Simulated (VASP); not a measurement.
# Be4TeSe3 (I4/mmm) in VASP: single point with PBE

Aim: the single point of Be4TeSe3 with PBE.

All numbers are computed with VASP 6.6.1; they aren't measurements. Logs are shortened: lines on timing, memory, paths and dates and some standing lists are left out, and cuts for length are marked.

### 1 The cell of the first run

The structure is tetragonal, space group I4/mmm (No. 139). The conventional cell has a = 7.290 Å, b = 7.290 Å, c = 6.789 Å, α = 90.00°, β = 90.00°, γ = 90.00°. Be (site symmetry m2m) has 2 Se at 2.16 Å and 1 Te at 2.31 Å and 1 Be at 2.67 Å within 2.9 Å. Te (site symmetry 4/mmm) has 4 Be at 2.31 Å within 3.1 Å. Within 2.9 Å of Se (site symmetry -4m2) lie 4 Be at 2.16 Å. Within 4.5 Å of Se (site symmetry 4/mmm) lie 2 Te at 3.39 Å and 16 Be at 3.88 to 4.11 Å and 8 Se at 4.02 Å.

The cell was generated, and may not be a known phase.

### 2 Single point, PBE

INCAR

```
PREC = Accurate ; ENCUT = 600
EDIFF = 1E-6 ; ISMEAR = 0
SIGMA = 0.15 ; LREAL = False
LASPH = True ; NELM = 120
ALGO = Normal ; ISIF = 2
LWAVE = False ; LCHARG = False
GGA = PE ; NBANDS = 26
GGA_COMPAT = False
```

KPOINTS

```
Automatic mesh
0
Gamma
  3 3 3
```

POSCAR

```
Be4TeSe3
1.0
   -3.6448211022      3.6448211022      3.3943210821
    3.6448211022     -3.6448211022      3.3943210821
    3.6448211022      3.6448211022     -3.3943210821
Be Te Se
4 1 3
Direct
    0.0000000000      0.6831030314      0.6831030314
    0.0000000000      0.3168969686      0.3168969686
    0.3168969686      0.0000000000      0.3168969686
    0.6831030314      0.0000000000      0.6831030314
    0.0000000000      0.0000000000      0.0000000000
    0.7500000000      0.2500000000      0.5000000000
    0.2500000000      0.7500000000      0.5000000000
    0.5000000000      0.5000000000      0.0000000000
```

Potentials or basis: VASP PAW PBE potentials, release 64 (Be, Te, Se).

On the command line:

```sh
$ cat potpaw_PBE.64/Be/POTCAR potpaw_PBE.64/Te/POTCAR potpaw_PBE.64/Se/POTCAR > POTCAR
$ mpirun -np 1 vasp_std > vasp.out
```

OUTCAR:

```text
PREC = Accurate
   ENCUT = 600
   EDIFF = 1E-6
   ISMEAR = 0
   LREAL = False
   LASPH = True
   NELM = 120
   ISIF = 2
   GGA = PE

 ion  position               nearest neighbor table
   1  0.000  0.683  0.683-   6 2.16   7 2.16   5 2.31
   2  0.000  0.317  0.317-   7 2.16   6 2.16   5 2.31
   3  0.317  0.000  0.317-   6 2.16   7 2.16   5 2.31
   4  0.683  0.000  0.683-   7 2.16   6 2.16   5 2.31
   5  0.000  0.000  0.000-   1 2.31   2 2.31   3 2.31   4 2.31
   6  0.750  0.250  0.500-   1 2.16   3 2.16   2 2.16   4 2.16
   7  0.250  0.750  0.500-   2 2.16   4 2.16   3 2.16   1 2.16
   8  0.500  0.500  0.000-

  LATTYP: Found a body centered tetragonal cell.
 ALAT       =     7.2896422044
 C/A-ratio  =     0.9312723415

  Lattice vectors:

 A1 = (  -3.6448211022,   3.6448211022,   3.3943210821)
 A2 = (   3.6448211022,  -3.6448211022,   3.3943210821)
 A3 = (   3.6448211022,   3.6448211022,  -3.3943210821)

Analysis of symmetry for initial positions (statically):
=====================================================================
 Subroutine PRICEL returns:
 Original cell was already a primitive cell.

 Routine SETGRP: Setting up the symmetry group for a
 body centered tetragonal supercell.

 Subroutine GETGRP returns: Found 16 space group operations
 (whereof 16 operations were pure point group operations)
 out of a pool of 16 trial point group operations.

The static configuration has the point symmetry D_4h.

Analysis of symmetry for dynamics (positions and initial velocities):
=====================================================================
 Subroutine PRICEL returns:
 Original cell was already a primitive cell.

 Routine SETGRP: Setting up the symmetry group for a
 body centered tetragonal supercell.

 Subroutine GETGRP returns: Found 16 space group operations
 (whereof 16 operations were pure point group operations)
 out of a pool of 16 trial point group operations.

The dynamic configuration has the point symmetry D_4h.

 Subroutine INISYM returns: Found 16 space group operations
 (whereof 16 operations are pure point group operations),
 and found     1 'primitive' translations

----------------------------------------------------------------------------------------

                                     Primitive cell

  volume of cell :     180.3704

  direct lattice vectors                    reciprocal lattice vectors
    -3.644821102  3.644821102  3.394321082     0.000000000  0.137180944  0.147304862
     3.644821102 -3.644821102  3.394321082     0.137180944  0.000000000  0.147304862
     3.644821102  3.644821102 -3.394321082     0.137180944  0.137180944  0.000000000

  length of vectors
     6.171779107  6.171779107  6.171779107     0.201289180  0.201289180  0.194003152

  position of ions in fractional coordinates (direct lattice)
     0.000000000  0.683103031  0.683103031
     0.000000000  0.316896969  0.316896969
     0.316896969  0.000000000  0.316896969
     0.683103031  0.000000000  0.683103031
     0.000000000  0.000000000  0.000000000
     0.750000000  0.250000000  0.500000000
     0.250000000  0.750000000  0.500000000
     0.500000000  0.500000000  0.000000000

  ion indices of the primitive-cell ions
   primitive index   ion index
                 1           1
                 2           2
                 3           3
                 4           4
                 5           5
                 6           6
                 7           7
                 8           8

----------------------------------------------------------------------------------------

 KPOINTS: Automatic mesh

Automatic generation of k-mesh.
 Grid dimensions read from file:
 generate k-points for:    3    3    3

 Generating k-lattice:

  Cartesian coordinates                     Fractional coordinates (reciprocal lattice)
     0.000000000  0.045726981  0.049101621     0.333333333  0.000000000  0.000000000
     0.045726981  0.000000000  0.049101621     0.000000000  0.333333333  0.000000000
     0.045726981  0.045726981  0.000000000     0.000000000  0.000000000  0.333333333

  Length of vectors
     0.067096393  0.067096393  0.064667717

  Shift w.r.t. Gamma in fractional coordinates (k-lattice)
     0.000000000  0.000000000  0.000000000

 Subroutine IBZKPT returns following result:
 ===========================================

 Found      6 irreducible k-points:

 Following reciprocal coordinates:
            Coordinates               Weight
  0.000000  0.000000  0.000000      1.000000
  0.333333 -0.000000  0.000000      8.000000
  0.333333  0.333333  0.000000      8.000000
 -0.333333  0.333333  0.000000      4.000000
 -0.333333  0.333333  0.333333      4.000000
 -0.333333 -0.333333  0.333333      2.000000
   k-points           NKPTS =      6   k-points in BZ     NKDIM =      6   number of bands    NBANDS=     26
   number of dos      NEDOS =    301   number of ions     NIONS =      8
   total plane-waves  NPLWV = 125000
   dimension x,y,z NGX =    50 NGY =   50 NGZ =   50
   dimension x,y,z NGXF=   100 NGYF=  100 NGZF=  100
   ions per type =               4   1   3
   NGX,Y,Z   is equivalent  to a cutoff of  13.47, 13.47, 13.47 a.u.
   NGXF,Y,Z  is equivalent  to a cutoff of  26.94, 26.94, 26.94 a.u.
 SYSTEM =  unknown system
   PREC   = accura    normal or accurate (medium, high low for compatibility)
   ISTART =      0    job   : 0-new  1-cont  2-samecut
   ICHARG =      2    charge: 1-file 2-atom 10-const
   ISPIN  =      1    spin polarized calculation?
   LNONCOLLINEAR =      F non collinear calculations
   LSORBIT =      F    spin-orbit coupling
   LASPH  =      T    aspherical Exc in radial PAW
   ENCUT  =  600.0 eV  44.10 Ry    6.64 a.u.  12.33 12.33 12.33*2*pi/ulx,y,z
   NELM   =    120;   NELMIN=  2; NELMDL= -5     # of ELM steps
   EDIFF  = 0.1E-05   stopping-criterion for ELM
   LREAL  =      F    real-space projection
   EDIFFG = 0.1E-04   stopping-criterion for IOM
   NSW    =      0    number of steps for IOM
   IBRION =     -1    ionic relax: 0-MD 1-quasi-New 2-CG
   NFREE  =      0    steps in history (QN), initial steepest desc. (CG)
   ISIF   =      2    stress and relaxation
   ISYM   =      2    0-nonsym 1-usesym 2-fastsym
   POTIM  = 0.5000    time-step for ionic-motion
   TEBEG  =    0.0;   TEEND  =   0.0 temperature during run
   PSTRESS=    0.0 pullay stress
   NELECT =      32.0000    total number of electrons
   NUPDOWN=      -1.0000    fix difference up-down
   EMIN   =  10.00;   EMAX   =-10.00  energy-range for DOS
   EFERMI =   0.00;   METHOD = LEGACY
   ISMEAR =     0;   SIGMA  =   0.15  broadening in eV -4-tet -1-fermi 0-gaus
   EFERMI_NEDOS =   21; number of points for ismear=-14 and -15
   IALGO  =     38    algorithm
   IMIX   =      4    mixing-type and parameters
     AMIX     =   0.40;   BMIX     =  1.00
     AMIX_MAG =   1.60;   BMIX_MAG =  1.00
  volume/ion in A,a.u.               =      22.55       152.15
  Fermi-wavevector in a.u.,A,eV,Ry     =   0.919891  1.738342 11.513243  0.846199
  Thomas-Fermi vector in A             =   2.045135
   LORBIT       =      0    0 simple, 1 ext, 2 COOP (PROOUT), +10 PAW based schemes
   GGA     = PE    functional components
   LHFCALC =     F    Hartree Fock is set to
   AEXX    =    0.0000 exact exchange contribution
   IVDW    =     0    specifies the selected vdW correction
   LEPSILON=     F    determine dielectric tensor
   LRPA    =     F    only Hartree local field effects (RPA)
 non-spin polarized calculation
 Gauss-broadening in eV      SIGMA  =   0.15
  energy-cutoff  :      600.00
  volume of cell :      180.37
 maximum number of plane-waves:      6038
 NGX is ok and might be reduce to    50

 number of electron      32.0000003 magnetization

 Free energy of the ion-electron system (eV)
  ---------------------------------------------------
  ext. energy  EPLUGINS =         0.00000000
  ---------------------------------------------------
  free energy    TOTEN  =       -26.77142485 eV

  energy without entropy =      -26.71450099  energy(sigma->0) =      -26.74296292

 E-fermi :   3.7153     XC(G=0):  -8.4877

 val. band max:        3.6931432428   @ k =  -0.3333  -0.3333   0.3333
 cond. band min:       3.7358804871   @ k =   0.3333   0.3333   0.0000
 fundamental gap:      0.0427372443
 Fermi energy:         3.7152637397

 k-point     1 :       0.0000    0.0000    0.0000
  band No.  band energies     occupation
      1     -11.8893      2.00000
      2     -10.7895      2.00000
      3      -9.3647      2.00000
      4      -7.5219      2.00000
      5      -4.8618      2.00000
      6      -2.7654      2.00000
[... 18 lines left out ...]
     25       8.4225      0.00000
     26       8.9957      0.00000

 k-point     2 :       0.3333   -0.0000    0.0000
  band No.  band energies     occupation
      1     -11.6509      2.00000
      2     -11.1121      2.00000
      3      -9.3562      2.00000
      4      -7.6642      2.00000
      5      -4.0258      2.00000
      6      -2.9077      2.00000
[... 18 lines left out ...]
     25       8.0095      0.00000
     26       8.5296      0.00000

 k-point     3 :       0.3333    0.3333    0.0000
  band No.  band energies     occupation
      1     -11.6113      2.00000
      2     -11.1326      2.00000
      3      -9.3943      2.00000
      4      -7.6865      2.00000
      5      -4.0756      2.00000
      6      -2.6706      2.00000
[... 18 lines left out ...]
     25       8.2615      0.00000
     26       8.6378      0.00000

 k-point     4 :      -0.3333    0.3333    0.0000
  band No.  band energies     occupation
      1     -11.8408      2.00000
      2     -10.8030      2.00000
      3      -9.4381      2.00000
      4      -7.5513      2.00000
      5      -4.9393      2.00000
      6      -2.5046      2.00000
[... 18 lines left out ...]
     25       7.2454      0.00000
     26       8.6897      0.00000

 k-point     5 :      -0.3333    0.3333    0.3333
  band No.  band energies     occupation
      1     -11.8127      2.00000
      2     -10.8192      2.00000
      3      -9.4313      2.00000
      4      -7.5831      2.00000
      5      -4.8851      2.00000
      6      -3.2329      2.00000
[... 18 lines left out ...]
     25       8.0067      0.00000
     26       8.8923      0.00000

 k-point     6 :      -0.3333   -0.3333    0.3333
  band No.  band energies     occupation
      1     -11.5914      2.00000
      2     -11.1646      2.00000
      3      -9.3470      2.00000
      4      -7.6734      2.00000
      5      -4.0174      2.00000
      6      -3.1924      2.00000
[... 18 lines left out ...]
     25       7.7831      0.00000
     26       8.2801      0.00000

------------------------ aborting loop because EDIFF is reached ----------------------------------------

  FORCE on cell =-STRESS in cart. coord.  units (eV):
  Direction    XX          YY          ZZ          XY          YZ          ZX
  --------------------------------------------------------------------------------------
  -------------------------------------------------------------------------------------
  Total        0.1189754      0.1189754      0.3002743      0.0000000     -0.0000000      0.0000000
  in kB        1.0568237      1.0568237      2.6672477      0.0000000     -0.0000000      0.0000000
  external PRESSURE =       1.5936317 kB  Pullay stress =       0.0000000 kB

 VOLUME and BASIS-vectors are now :
 -----------------------------------------------------------------------------
  energy-cutoff  :      600.00
  volume of cell :      180.37
      direct lattice vectors                 reciprocal lattice vectors
    -3.644821102  3.644821102  3.394321082     0.000000000  0.137180944  0.147304862
     3.644821102 -3.644821102  3.394321082     0.137180944  0.000000000  0.147304862
     3.644821102  3.644821102 -3.394321082     0.137180944  0.137180944  0.000000000

 POSITION                                       TOTAL-FORCE (eV/Angst)
 -----------------------------------------------------------------------------------
      4.97958      0.00000      0.00000         0.020417     -0.000000      0.000000
      2.31007      0.00000      0.00000        -0.020417     -0.000000     -0.000000
      0.00000      2.31007      0.00000         0.000000     -0.020417     -0.000000
      0.00000      4.97958      0.00000        -0.000000      0.020417      0.000000
      0.00000      0.00000      0.00000        -0.000000     -0.000000      0.000000
      0.00000      3.64482      1.69716        -0.000000     -0.000000     -0.000000
      3.64482      0.00000      1.69716         0.000000     -0.000000     -0.000000
      0.00000      0.00000      3.39432         0.000000     -0.000000      0.000000
 -----------------------------------------------------------------------------------
    total drift:                               -0.000000      0.000000     -0.000000

  FREE ENERGIE OF THE ION-ELECTRON SYSTEM (eV)
  ---------------------------------------------------
  free  energy   TOTEN  =       -26.7714248472 eV

  energy  without entropy=      -26.7145009876  energy(sigma->0) =      -26.74296292
```

Run time: 44 s. Hardware: 1 thread of Intel Xeon 8481C, shared host; peak memory 0.35 GiB.

Results:

```yaml
Free_energy: -26.7714 eV
Pressure: 0.2 GPa
Largest_force: 0.020 eV/Å
Band_gap_on_the_k_mesh: zero (bands 16 and 17 overlap by 0.34 eV)
```

Forces on the atoms (eV/Å):
```
Be   0.020  0.000  0.000
Be  -0.020  0.000  0.000
Be   0.000 -0.020  0.000
Be   0.000  0.020  0.000
Te   0.000  0.000  0.000
Se   0.000  0.000  0.000
Se   0.000  0.000  0.000
Se   0.000  0.000  0.000
```

Caveat: the k points lie up to 0.42 Å⁻¹ apart; semilocal functionals underestimate gaps, and a narrow one can read as zero; spin-orbit coupling is left out, which moves the levels of the heavy elements.

The gap in the log of VASP goes by the Fermi energy; the results here count the filled bands.